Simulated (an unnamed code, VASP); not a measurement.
# Rb in VASP and in the unnamed code

Contents of INCAR:

```
ALGO = Fast ; EDIFF = 1E-6
ENCUT = 520 ; GGA = PS
ISIF = 2 ; ISMEAR = 0
LASPH = True ; LCHARG = True
LELF = True ; LREAL = False
LVHAR = True ; LWAVE = False
NBANDS = 10 ; NELM = 100
PREC = Accurate ; SIGMA = 0.15
```

KPOINTS

```
k-points
0
Gamma
  12 12 12
```

POSCAR

```
Rb
1.0
   -2.8060000000      2.8586125000      2.8586125000
    2.8060000000     -2.7533875000      2.7533875000
    2.8060000000      2.7533875000     -2.7533875000
Rb
1
Direct
    0.0000000000      0.0000000000      0.0000000000
```

Input for the unnamed code:

```yaml
crystal:
  lattice:
    - [-2.806, 2.8586125, 2.8586125]
    - [2.806, -2.7533875, 2.7533875]
    - [2.806, 2.7533875, -2.7533875]
  atoms:
    - { symbol: Rb, position: [0.0, 0.0, 0.0] }
basis:
  ecutwfc: 420
kpoints:
  mp_grid: { grid: [12, 12, 12] }
hamiltonian:
  xc: pbesol
scf:
  occupations: { method: gaussian, width: 0.15 }
output:
  forces: true
  stress: true
  eigenvalues: true
  write_density: true
  write_potential: true
  elf: true
  volumetric_format: npy
```

Change from the starting cell: strain +0.0375 x Voigt [0, 0, 0, 1, 0, 0], atoms carried along.

Alike in both runs: task single point; functional PBEsol; k mesh 12 × 12 × 12; occupations gaussian, width 0.15 eV; no spin polarisation.

|  | VASP | unnamed code |
| --- | --- | --- |
| version | VASP 6.6.1 | unnamed code |
| potentials or method | VASP PAW PBE potentials, release 64 (Rb_sv) | scalar-relativistic, plane waves, PAW |
| plane-wave cutoff (eV) | 520 | 420 |
| valence electrons in the cell | 9 | 9 |

|  | VASP | unnamed code | unnamed code less VASP |
| --- | --- | --- | --- |
| gap on the k mesh at the Fermi level (eV) | none | none | - |
| pressure (GPa) | -0.1 | -0.1 | 0.00 |
| traceless stress, the component that is largest in VASP (GPa) | -0.07 | -0.07 | 0.000 |

VASP's potentials were made for PBE, not for PBEsol. A gap of «none» marks a metal or a gap that the smearing closes.

Time and hardware:

- unnamed code: 17 s of wall time on 1 thread of an Arm Neoverse V1, started by `dft run input.yaml --threads 1 --pin off --max-ram 2560MiB --backend cpu --events-out ev --progress --plain --runs-dir out`.

Each time is that of a single run on a host shared with other jobs, which can slow it. A time includes anything else that the run computed. The unnamed code was a development build.
